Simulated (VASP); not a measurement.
# TiSi2 in VASP: single point with PBE

Aim: the single point of TiSi2 with PBE.

All numbers are computed with VASP 6.6.1; they aren't measurements. Logs are shortened: lines on timing, memory, paths and dates and some standing lists are left out, and cuts for length are marked.

### Step 1. The cell of the first run

The cell holds a slab with vacuum, 18 atoms: a = 5.952 Å, b = 5.952 Å, c = 20.007 Å, α = 90.00°, β = 90.00°, γ = 87.95°.

### Step 2. Single point, PBE

INCAR

```
PREC = Accurate ; ENCUT = 400
EDIFF = 1E-6 ; ISMEAR = 1
SIGMA = 0.1 ; LREAL = False
LASPH = True ; NELM = 120
ALGO = Normal ; ISIF = 2
LWAVE = False ; LCHARG = False
LDIPOL = True ; IDIPOL = 3
DIPOL = 0.5 0.5 0.500 ; GGA = PE
NBANDS = 75 ; GGA_COMPAT = False
NELMDL = -8
```

KPOINTS

```
regular mesh
0
Gamma
  5 5 1
```

POSCAR

```
TiSi2
1.0
    5.9515990508      0.0000000000      0.0000000000
    0.2132504956      5.9477773969      0.0000000000
    0.0000000000      0.0000000000     20.0074668841
Ti Si
6 12
Direct
    0.0000000000      0.7500000000      0.3518413235
    0.5000000000      0.7500000000      0.4098609413
    0.5000000000      0.2500000000      0.4702512814
    0.0000000000      0.2500000000      0.5297486844
    0.0000000000      0.7500000000      0.5901390378
    0.5000000000      0.7500000000      0.6481586658
    0.2863516348      0.4229814213      0.3595146483
    0.7136483652      0.0770185787      0.3595146483
    0.1782932881      0.0705128268      0.4059685055
    0.8217067119      0.4294871732      0.4059685055
    0.8424607434      0.9042925364      0.4705035364
    0.1575392566      0.5957074636      0.4705035364
    0.6575391447      0.5957074545      0.5294964782
    0.3424608553      0.9042925455      0.5294964782
    0.3217066178      0.4294871680      0.5940315073
    0.6782933822      0.0705128320      0.5940315073
    0.2136482815      0.0770185849      0.6404853573
    0.7863517185      0.4229814151      0.6404853573
```

Potentials or basis: VASP PAW PBE potentials, release 64 (Ti_sv, Si).

Launch:

```sh
cat potpaw_PBE.64/Ti_sv/POTCAR potpaw_PBE.64/Si/POTCAR > POTCAR
mpirun -np 1 vasp_std > vasp.out
```

OUTCAR:

```text
PREC = Accurate
   ENCUT = 400
   EDIFF = 1E-6
   ISMEAR = 1
   LREAL = False
   LASPH = True
   NELM = 120
   ISIF = 2
   GGA = PE
   NELMDL = -8

 ion  position               nearest neighbor table
   1  0.000  0.750  0.352-   9 2.47  10 2.47   7 2.55   8 2.55  11 2.70  12 2.70
   2  0.500  0.750  0.410-   7 2.57   8 2.57  11 2.57  12 2.57   9 2.66  10 2.66  13 2.72  14 2.72

   3  0.500  0.250  0.470-   9 2.57  10 2.57  13 2.58  14 2.58   7 2.74   8 2.74  11 2.84  12 2.84
                            15 2.88  16 2.88
   4  0.000  0.250  0.530-  15 2.57  16 2.57  11 2.58  12 2.58  17 2.74  18 2.74  13 2.84  14 2.84
                             9 2.88  10 2.88
   5  0.000  0.750  0.590-  17 2.57  18 2.57  13 2.57  14 2.57  15 2.66  16 2.66  11 2.72  12 2.72
[... 8 lines left out ...]
  11  0.842  0.904  0.471-  13 2.47   8 2.55   2 2.57  12 2.58   4 2.58   9 2.60   1 2.70   5 2.72
                            16 2.82   3 2.84  10 3.11
  12  0.158  0.596  0.471-  14 2.47   7 2.55   2 2.57  11 2.58   4 2.58  10 2.60   1 2.70   5 2.72
                            15 2.82   3 2.84   9 3.11
  13  0.658  0.596  0.529-  11 2.47  18 2.55   5 2.57  14 2.58   3 2.58  15 2.60   6 2.70   2 2.72
                            10 2.82   4 2.84  16 3.11
  14  0.342  0.904  0.529-  12 2.47  17 2.55   5 2.57  13 2.58   3 2.58  16 2.60   6 2.70   2 2.72
                             9 2.82   4 2.84  15 3.11
  15  0.322  0.429  0.594-  17 2.40   6 2.47   4 2.57  13 2.60   5 2.66  12 2.82   3 2.88  18 2.92
                            16 2.96  14 3.11
  16  0.678  0.071  0.594-  18 2.40   6 2.47   4 2.57  14 2.60   5 2.66  11 2.82   3 2.88  17 2.92
                            15 2.96  13 3.11
  17  0.214  0.077  0.640-  15 2.40   6 2.55  14 2.55   5 2.57   4 2.74  16 2.92
  18  0.786  0.423  0.640-  16 2.40   6 2.55  13 2.55   5 2.57   4 2.74  15 2.92

  LATTYP: Found a base centered orthorhombic cell.
 ALAT       =     8.2646657588
 B/A-ratio  =     1.0364963540
 C/A-ratio  =     2.4208440448

  Lattice vectors:

 A1 = (  -0.2132504956,  -5.9477773969,   0.0000000000)
 A2 = (   5.9515990508,   0.0000000000,   0.0000000000)
 A3 = (   0.0000000000,   0.0000000000,  20.0074668841)

Analysis of symmetry for initial positions (statically):
=====================================================================
 Subroutine PRICEL returns:
 Original cell was already a primitive cell.

 Routine SETGRP: Setting up the symmetry group for a
 base centered orthorhombic supercell.

 Subroutine GETGRP returns: Found  4 space group operations
 (whereof  1 operations were pure point group operations)
 out of a pool of  8 trial point group operations.

The static configuration has the point symmetry C_1 .
 The point group associated with its full space group is C_2h.

Analysis of symmetry for dynamics (positions and initial velocities):
=====================================================================
 Subroutine PRICEL returns:
 Original cell was already a primitive cell.

 Routine SETGRP: Setting up the symmetry group for a
 base centered orthorhombic supercell.

 Subroutine GETGRP returns: Found  4 space group operations
 (whereof  1 operations were pure point group operations)
 out of a pool of  8 trial point group operations.

The dynamic configuration has the point symmetry C_1 .
 The point group associated with its full space group is C_2h.

 Subroutine INISYM returns: Found  4 space group operations
 (whereof  1 operations are pure point group operations),
 and found     1 'primitive' translations

----------------------------------------------------------------------------------------

                                     Primitive cell

  volume of cell :     708.2400

  direct lattice vectors                    reciprocal lattice vectors
     5.951599051  0.000000000  0.000000000     0.168022071 -0.006024232  0.000000000
     0.213250496  5.947777397  0.000000000     0.000000000  0.168130031  0.000000000
     0.000000000  0.000000000 20.007466884     0.000000000  0.000000000  0.049981340

  length of vectors
     5.951599051  5.951599091 20.007466884     0.168130032  0.168130031  0.049981340

  position of ions in fractional coordinates (direct lattice)
     1.000000000  0.750000000  0.351841323
     0.500000000  0.750000000  0.409860941
     0.500000000  0.250000000  0.470251281
     1.000000000  0.250000000  0.529748684
     1.000000000  0.750000000  0.590139038
     0.500000000  0.750000000  0.648158666
[... 10 lines left out ...]
     0.213648281  0.077018585  0.640485357
     0.786351719  0.422981415  0.640485357

[... 37 lines left out ...]
     0.033626006  0.033626006  0.049981340

  Shift w.r.t. Gamma in fractional coordinates (k-lattice)
     0.000000000  0.000000000  0.000000000

 Subroutine IBZKPT returns following result:
 ===========================================

 Found     13 irreducible k-points:

 Following reciprocal coordinates:
            Coordinates               Weight
  0.000000  0.000000  0.000000      1.000000
  0.200000 -0.000000  0.000000      2.000000
  0.000000 -0.200000  0.000000      2.000000
  0.400000  0.000000  0.000000      2.000000
  0.000000 -0.400000  0.000000      2.000000
  0.200000  0.200000  0.000000      2.000000
  0.400000  0.200000  0.000000      2.000000
 -0.200000 -0.400000  0.000000      2.000000
 -0.400000  0.200000  0.000000      2.000000
 -0.200000  0.400000  0.000000      2.000000
 -0.200000  0.200000  0.000000      2.000000
  0.400000  0.400000  0.000000      2.000000
 -0.400000  0.400000  0.000000      2.000000
   k-points           NKPTS =     13   k-points in BZ     NKDIM =     13   number of bands    NBANDS=     75
   number of dos      NEDOS =    301   number of ions     NIONS =     18
   total plane-waves  NPLWV = 224000
   dimension x,y,z NGX =    40 NGY =   40 NGZ =  140
   dimension x,y,z NGXF=    80 NGYF=   80 NGZF=  280
   ions per type =               6  12
   NGX,Y,Z   is equivalent  to a cutoff of  11.17, 11.17, 11.63 a.u.
   NGXF,Y,Z  is equivalent  to a cutoff of  22.35, 22.35, 23.27 a.u.
 SYSTEM =  unknown system
   PREC   = accura    normal or accurate (medium, high low for compatibility)
   ISTART =      0    job   : 0-new  1-cont  2-samecut
   ICHARG =      2    charge: 1-file 2-atom 10-const
   ISPIN  =      1    spin polarized calculation?
   LNONCOLLINEAR =      F non collinear calculations
   LSORBIT =      F    spin-orbit coupling
   LASPH  =      T    aspherical Exc in radial PAW
   ENCUT  =  400.0 eV  29.40 Ry    5.42 a.u.   9.71  9.71 32.63*2*pi/ulx,y,z
   NELM   =    120;   NELMIN=  2; NELMDL= -8     # of ELM steps
   EDIFF  = 0.1E-05   stopping-criterion for ELM
   LREAL  =      F    real-space projection
   EDIFFG = 0.1E-04   stopping-criterion for IOM
   NSW    =      0    number of steps for IOM
   IBRION =     -1    ionic relax: 0-MD 1-quasi-New 2-CG
   NFREE  =      0    steps in history (QN), initial steepest desc. (CG)
   ISIF   =      2    stress and relaxation
   ISYM   =      2    0-nonsym 1-usesym 2-fastsym
   POTIM  = 0.5000    time-step for ionic-motion
   TEBEG  =    0.0;   TEEND  =   0.0 temperature during run
   PSTRESS=    0.0 pullay stress
   NELECT =     120.0000    total number of electrons
   NUPDOWN=      -1.0000    fix difference up-down
   EMIN   =  10.00;   EMAX   =-10.00  energy-range for DOS
   EFERMI =   0.00;   METHOD = LEGACY
   ISMEAR =     1;   SIGMA  =   0.10  broadening in eV -4-tet -1-fermi 0-gaus
   EFERMI_NEDOS =   21; number of points for ismear=-14 and -15
   IALGO  =     38    algorithm
   IMIX   =      4    mixing-type and parameters
     AMIX     =   0.40;   BMIX     =  1.00
     AMIX_MAG =   1.60;   BMIX_MAG =  1.00
  volume/ion in A,a.u.               =      39.35       265.52
  Fermi-wavevector in a.u.,A,eV,Ry     =   0.905889  1.711882 11.165421  0.820635
  Thomas-Fermi vector in A             =   2.029511
   LORBIT       =      0    0 simple, 1 ext, 2 COOP (PROOUT), +10 PAW based schemes
   GGA     = PE    functional components
   LHFCALC =     F    Hartree Fock is set to
   AEXX    =    0.0000 exact exchange contribution
   IVDW    =     0    specifies the selected vdW correction
   LEPSILON=     F    determine dielectric tensor
   LRPA    =     F    only Hartree local field effects (RPA)
 non-spin polarized calculation
 Methfessel and Paxton  Order N= 1 SIGMA  =   0.10
  energy-cutoff  :      400.00
  volume of cell :      708.24
 maximum number of plane-waves:     12894
   NGX = 19   NGY = 19   NGZ = 65

 number of electron     119.9999992 magnetization

 dipolmoment           0.000000      0.000000      0.000005 electrons x Angstroem

 Free energy of the ion-electron system (eV)
  ---------------------------------------------------
  ext. energy  EPLUGINS =         0.00000000
  ---------------------------------------------------
  free energy    TOTEN  =      -112.91763055 eV

  energy without entropy =     -112.92219690  energy(sigma->0) =     -112.91915266

 E-fermi :   1.2237     XC(G=0):  -5.2175

 val. band max:        1.2234564220   @ k =  -0.4000   0.2000   0.0000
 cond. band min:       1.2552663215   @ k =  -0.4000   0.4000   0.0000
 fundamental gap:      0.0318098995
 Fermi energy:         1.2237385722

 k-point     1 :       0.0000    0.0000    0.0000
  band No.  band energies     occupation
      1     -55.5642      2.00000
      2     -55.5642      2.00000
      3     -55.3682      2.00000
      4     -55.3673      2.00000
      5     -55.3446      2.00000
      6     -55.3322      2.00000
[... 964 lines left out ...]
     71       2.8468     -0.00000
     72       2.9671     -0.00000
 [bands above 72 left out]

------------------------ aborting loop because EDIFF is reached ----------------------------------------

 vacuum level on the upper side and lower side of the slab       (xc-potential included)        -0.146        -0.146

  FORCE on cell =-STRESS in cart. coord.  units (eV):
  Direction    XX          YY          ZZ          XY          YZ          ZX
  --------------------------------------------------------------------------------------
  -------------------------------------------------------------------------------------
  Total       -4.2597889      2.7357325     -0.6574659      1.9733466      0.0000000      0.0000000
  in kB       -9.6364746      6.1887612     -1.4873163      4.4640955      0.0000000      0.0000000
  external PRESSURE =      -1.6450099 kB  Pullay stress =       0.0000000 kB

 VOLUME and BASIS-vectors are now :
 -----------------------------------------------------------------------------
  energy-cutoff  :      400.00
  volume of cell :      708.24
      direct lattice vectors                 reciprocal lattice vectors
     5.951599051  0.000000000  0.000000000     0.168022071 -0.006024232  0.000000000
     0.213250496  5.947777397  0.000000000     0.000000000  0.168130031  0.000000000
     0.000000000  0.000000000 20.007466884     0.000000000  0.000000000  0.049981340

 POSITION                                       TOTAL-FORCE (eV/Angst)
 -----------------------------------------------------------------------------------
      0.15994      4.46083      7.03945         0.000000      0.000000     -0.016142
      3.13574      4.46083      8.20028         0.000000      0.000000     -0.006559
      3.02911      1.48694      9.40854         0.000000      0.000000     -0.020212
      0.05331      1.48694     10.59893         0.000000     -0.000000      0.020212
      0.15994      4.46083     11.80719         0.000000      0.000000      0.006559
      3.13574      4.46083     12.96801         0.000000      0.000000      0.016142
[... 10 lines left out ...]
      1.28797      0.45809     12.81449         0.052332      0.016787     -0.018054
      4.77025      2.51580     12.81449        -0.052332     -0.016787     -0.018054
 -----------------------------------------------------------------------------------
    total drift:                                0.000000      0.000000      0.002833

  FREE ENERGIE OF THE ION-ELECTRON SYSTEM (eV)
  ---------------------------------------------------
  free  energy   TOTEN  =      -112.9176305464 eV

  energy  without entropy=     -112.9221969005  energy(sigma->0) =     -112.91915266

 vacuum level on the upper side and lower side of the slab         5.006         5.006
```

Run time: 26 min. Hardware: 1 thread of Oxide Virtual Turin-like, shared host; peak memory 0.68 GiB.

What came out:

| Quantity | Value |
| --- | --- |
| Free energy | -112.9176 eV |
| Largest force | 0.067 eV/Å |
| Band gap on the k mesh | zero (bands 60 and 61 overlap by 0.19 eV) |

Forces in eV/Å, atoms in the order of the input:
```
Ti   0.000  0.000 -0.016
Ti   0.000  0.000 -0.007
Ti   0.000  0.000 -0.020
Ti   0.000  0.000  0.020
Ti   0.000  0.000  0.007
Ti   0.000  0.000  0.016
Si  -0.052 -0.017  0.018
Si   0.052  0.017  0.018
Si   0.011  0.066  0.005
Si  -0.011 -0.066  0.005
Si   0.003  0.063  0.016
Si  -0.003 -0.063  0.016
Si  -0.003 -0.063 -0.016
Si   0.003  0.063 -0.016
Si  -0.011 -0.066 -0.005
Si   0.011  0.066 -0.005
Si   0.052  0.017 -0.018
Si  -0.052 -0.017 -0.018
```

Levels at points of the mesh, in eV from the Fermi level:
| k point | band 58 | band 59 | band 60 | band 61 | band 62 | band 63 |
| --- | --- | --- | --- | --- | --- | --- |
| (0.00, 0.00, 0.00) | -0.09 | -0.03 | -0.01 | 0.04 | 0.17 | 0.71 |

The gap in the log of VASP goes by the Fermi energy; the results here count the filled bands.